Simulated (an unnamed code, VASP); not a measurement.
One calculation of TiSeO, two programs

```
Ti O Se
1.0
     3.15360    0.00000    0.00000
    -1.57680    2.73110    0.00000
     0.00000    0.00000   30.16612
Ti O Se
1 1 1
Direct
  0.33333 0.66667 0.30912
  0.66667 0.33333 0.33723
  0.66667 0.33333 0.24870
```

Alike in both runs: task single point; functional HSE06; k mesh 6 × 6 × 1; occupations fermi-dirac, width 0.02 eV; no spin polarisation.

```csv
,VASP,unnamed code
version,VASP 6.6.1,unnamed code
potentials or method,"VASP PAW PBE potentials, release 64 (Ti_sv, O, Se)","plane waves, PAW"
plane-wave cutoff (eV),520,420
valence electrons in the cell,24,34
```

|  | VASP | unnamed code | unnamed code less VASP |
| --- | --- | --- | --- |
| gap on the k mesh at the Fermi level (eV) | 0.91 | 0.91 | 0.000 |
| rms of the force components (eV/Å) | 0.141 | 0.138 | -0.0030 |

Atom by atom the forces differ by 0.023 eV/Å (rms over components). With one functional, cell and mesh, what is left measures potentials, basis and numerics. VASP's potentials hold 24 valence electrons a cell and the unnamed code's 34, so a difference there can come from the potentials and not from the codes. The unnamed code's warnings: stress exchange threshold loose, stress scf threshold loose.

Cost of the runs:

- unnamed code: 41 s of wall time on 4 threads of an AMD EPYC 9R45 (Zen 5), started by `dft run input.yaml --threads 4 --pin off --max-ram 5529MiB --backend cpu --events-out ev --progress --plain --runs-dir out`.

Each run was timed once on a shared host, so it is rough. A time includes anything else that the run computed. The unnamed code was a development build. These times show the scale of the cost.
